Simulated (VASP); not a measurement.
A run of VASP 6.6.1:

Contents of POSCAR:

```
CoPdCl4
1.0
    3.7754760000     -0.0264410000      0.0044990000
   -0.0231790000      3.3261540000     -0.0137080000
    0.0129900000     -0.0451460000     11.0964120000
Pd Co Cl
1 1 4
Direct
    0.0266360000      0.4809020000      0.0046790000
    0.5184090000      0.9811100000      0.4975300000
    0.1845370000      0.0117590000      0.1346010000
    0.3395130000      0.5062020000      0.6344000000
    0.6609500000      0.4980790000      0.3708400000
    0.8392280000      0.0120990000      0.8674470000
```

Contents of INCAR.step1:

```
PREC = Accurate
ENCUT = 520
EDIFF = 1E-6
ISMEAR = -1
SIGMA = 0.1
LREAL = F
LASPH = T
NELM = 200
ALGO = Normal
ISIF = 2
LWAVE = F
LCHARG = T
ISPIN = 2
MAGMOM = 1 3 0 0 0 0
LMAXMIX = 4
GGA = PE
NBANDS = 36
GGA_COMPAT = F
NEDOS = 2001
LORBIT = 11
```

Contents of KPOINTS.step1:

```
Automatic mesh
0
Gamma
  5 5 2
  0 0.5 0
```

File INCAR.step2:

```
PREC = Accurate
ENCUT = 520
EDIFF = 1E-6
ISMEAR = -5
SIGMA = 0.1
LREAL = F
LASPH = T
NELM = 200
ALGO = Normal
ISIF = 2
LWAVE = F
LCHARG = F
ISPIN = 2
MAGMOM = 1 3 0 0 0 0
LORBIT = 11
LMAXMIX = 4
GGA = PE
NEDOS = 1001
ICHARG = 11
GGA_COMPAT = F
```

File KPOINTS.step2:

```
regular mesh
0
Gamma
  8 8 3
```

Potentials or basis: VASP PAW PBE potentials, release 64 (Pd, Co, Cl).

Launch:

```console
$ cat potpaw_PBE.64/Pd/POTCAR potpaw_PBE.64/Co/POTCAR potpaw_PBE.64/Cl/POTCAR > POTCAR
$ cp INCAR.step1 INCAR
$ cp KPOINTS.step1 KPOINTS
$ mpirun -np 1 vasp_std > vasp.out
$ cp INCAR.step2 INCAR
$ cp KPOINTS.step2 KPOINTS
$ mpirun -np 1 vasp_std > vasp.out
```

Hardware: 1 thread of Intel Xeon 8259CL, with other jobs on the host.

Estimate the wall time of this run.

It took 16 min on 1 thread of Intel Xeon 8259CL, with other jobs on the host, peak memory 0.74 GiB. Counts: k points 98.
